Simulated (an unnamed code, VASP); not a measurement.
AgBr in VASP and in the unnamed code

The input INCAR:

```
SYSTEM = AgBr
ALGO = Normal ; EDIFF = 1E-7
EDIFFG = -0.002 ; ENCUT = 500
GGA = PE ; GGA_COMPAT = .False.
IBRION = 2 ; ISIF = 3
ISMEAR = 0 ; LASPH = .True.
LCHARG = .False. ; LREAL = .False.
LWAVE = .False. ; NELM = 120
NELMIN = 4 ; NSW = 100
PREC = Accurate ; SIGMA = 0.02
```

Contents of KPOINTS:

```
k-points
0
Gamma
  8 8 8
  0 0 0
```

Contents of POSCAR:

```
AgBr
1.0
    0.0000000000      2.8701500000      2.8701500000
    2.8701500000      0.0000000000      2.8701500000
    2.8701500000      2.8701500000      0.0000000000
Ag Br
1 1
Direct
    0.0000000000      0.0000000000      0.0000000000
    0.5000000000      0.5000000000      0.5000000000
```

Input for the unnamed code:

```yaml
crystal:
  lattice:
    - [0.0, 2.87015, 2.87015]
    - [2.87015, 0.0, 2.87015]
    - [2.87015, 2.87015, 0.0]
  atoms:
    - { symbol: Ag, position: [0.0, 0.0, 0.0] }
    - { symbol: Br, position: [0.5, 0.5, 0.5] }
basis:
  ecutwfc: 420
kpoints:
  mp_grid: { grid: [8, 8, 8] }
hamiltonian:
  xc: pbe
scf:
  occupations: { method: gaussian, width: 0.02 }
output:
  forces: true
  stress: true
  eigenvalues: true
relax:
  adjacent_minimum: "off"
  f_tol: 0.002
  max_steps: 80
  cell: { stress_tol: 0.02 }
```

Alike in both runs: task relaxation of cell and atoms; functional PBE; k mesh 8 × 8 × 8; occupations gaussian, width 0.02 eV; no spin polarisation.

|  | VASP | unnamed code |
| --- | --- | --- |
| version | VASP 6.6.1 | unnamed code |
| potentials or method | VASP PAW PBE potentials, release 64 (Ag, Br) | scalar-relativistic, plane waves, PAW |
| plane-wave cutoff (eV) | 500 | 420 |
| valence electrons in the cell | 18 | 26 |

VASP gave:

- gap on the k mesh at the Fermi level, each at its own relaxed structure (eV): 0.69
- relaxed volume (Å³/atom): 24.89
- relaxed length of the cell vector where the two differ most in proportion (Å): 4.129

**Question.** Estimate the unnamed code's values.

**Answer.** gap on the k mesh at the Fermi level, each at its own relaxed structure (eV): 0.69; relaxed volume (Å³/atom): 24.92; relaxed length of the cell vector where the two differ most in proportion (Å): 4.131.

VASP's potentials hold 18 valence electrons a cell and the unnamed code's 26, so a difference there can come from the potentials and not from the codes.

Run times:

|  | VASP | unnamed code |
| --- | --- | --- |
| wall time | not given | 5.2 s |
| run on | 1 core | 1 thread |
| processor | Intel Xeon 8259CL | AMD EPYC 7R43 (Zen 3) |
| launch command | `mpirun -np 1 vasp_std > vasp.out` | `dft run input.yaml --threads 1 --pin off --max-ram 3072MiB --backend cpu --events-out ev --progress --plain --runs-dir out` |

Each time is that of a single run on a host shared with other jobs, which can slow it. The unnamed code's time covers its whole relaxation, of 5 steps. The unnamed code was a development build. These times show the scale of the cost.
